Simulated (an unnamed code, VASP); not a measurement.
# Li2O: VASP beside the unnamed code

INCAR

```
PREC = Accurate ; ENCUT = 750
EDIFF = 1E-7 ; ISMEAR = 0
SIGMA = 0.02 ; LREAL = F
LASPH = T ; NELM = 120
ALGO = Normal ; ISIF = 3
LWAVE = F ; LCHARG = F
GGA = PE ; IBRION = 2
NSW = 80 ; EDIFFG = -0.01
GGA_COMPAT = F ; NELMIN = 4
```

File KPOINTS:

```
Automatic mesh
0
Gamma
  9 9 9
```

POSCAR

```
Li2O
1.0
    1.6347494171      0.9438230160      2.6781922530
   -1.6347494171      0.9438230160      2.6781922530
    0.0000000000     -1.8876460321      2.6781922530
Li O
2 1
Direct
    0.2501005993      0.2501005993      0.2501005993
    0.7498994007      0.7498994007      0.7498994007
    0.0000000000      0.0000000000      0.0000000000
```

Input for the unnamed code:

```yaml
crystal:
  lattice:
    - [1.6347494171, 0.943823016, 2.678192253]
    - [-1.6347494171, 0.943823016, 2.678192253]
    - [0.0, -1.8876460321, 2.678192253]
  atoms:
    - { symbol: Li, position: [0.2501005993, 0.2501005993, 0.2501005993] }
    - { symbol: Li, position: [0.7498994007, 0.7498994007, 0.7498994007] }
    - { symbol: O, position: [0.0, 0.0, 0.0] }
basis:
  ecutwfc: 420
kpoints:
  mp_grid: { grid: [9, 9, 9] }
hamiltonian:
  xc: pbe
scf:
  occupations: { method: gaussian, width: 0.02 }
output:
  forces: true
  stress: true
  eigenvalues: true
relax:
  adjacent_minimum: "off"
  f_tol: 0.01
  max_steps: 60
  cell: { stress_tol: 0.1 }
```

Alike in both runs: task relaxation of cell and atoms; functional PBE; k mesh 9 × 9 × 9; occupations gaussian, width 0.02 eV; no spin polarisation.

```csv
,VASP,unnamed code
version,VASP 6.6.1,unnamed code
potentials or method,"VASP PAW PBE potentials, release 64 (Li_sv, O)","scalar-relativistic, plane waves, PAW"
plane-wave cutoff (eV),750,420
valence electrons in the cell,12,12
```

The unnamed code gave:

```
gap on the k mesh at the Fermi level, each at its own relaxed structure (eV)  : 5.08
relaxed volume (Å³/atom)                                                      : 8.25
relaxed length of the cell vector where the two differ most in proportion (Å) : 3.272
```

**Question.** Which values does VASP return?

**Answer.** gap on the k mesh at the Fermi level, each at its own relaxed structure (eV): 5.08; relaxed volume (Å³/atom): 8.21; relaxed length of the cell vector where the two differ most in proportion (Å): 3.267.
